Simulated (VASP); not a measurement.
# InP (gw): single point with PBEsol

The system is InP (gw).

```
In P
1.0
    -0.02478    2.94380    2.96858
     2.94380   -0.02478    2.96858
     2.91902    2.91902    0.00000
In P
1 1
Direct
  0.99864 0.99864 0.00136
  0.25136 0.25136 0.24864
```

```json
{"Program": "VASP 6.6.1", "Task": "single point", "Functional": "PBEsol", "Potentials or basis": "VASP PAW PBE potentials, release 64 (In_d, P)", "Cutoff": "500 eV", "k mesh": "4 × 4 × 4", "Occupations": "gaussian, width 0.01 eV", "Spin": "no spin polarisation"}
```

| Property | Result |
| --- | --- |
| Pressure | -0.7 GPa |
| Largest force | 0.004 eV/Å |
| Band gap on the k mesh | 0.41 eV, direct |

Forces on the atoms (eV/Å):
```
In   0.000  0.000  0.004
P    0.000  0.000 -0.004
```

Stress tensor (GPa, compression positive):
```
-0.56  0.72  0.00
 0.72 -0.56  0.00
 0.00  0.00 -0.94
```

Levels at points of the mesh, in eV from the valence-band top:
```tsv
k point	band 7	band 8	band 9	band 10	band 11	band 12
(0.00, 0.00, 0.00)	-0.11	-0.10	0.00	0.41	3.82	3.93
(0.50, 0.00, 0.00)	-5.80	-1.05	-0.94	1.32	4.63	4.72
(0.50, 0.50, 0.00)	-5.85	-2.42	-2.24	1.57	2.16	8.84
(0.00, 0.00, 0.50)	-5.76	-1.06	-1.06	1.19	4.58	4.61
(0.50, 0.00, 0.50)	-5.80	-2.38	-2.37	1.55	2.05	8.87
```

Wall time 11 s on 1 thread of AMD EPYC 7R43 64-Core Processor (Zen 3), with other jobs on the host, peak memory 0.13 GiB.

Caveat: the k points lie up to 0.46 Å⁻¹ apart; the PAW data sets were made with another functional, which shifts forces and pressure a little; spin-orbit coupling is left out, which moves the levels of the heavy elements. Expect the measured gap to be larger: semilocal functionals such as PBEsol lack the derivative discontinuity.
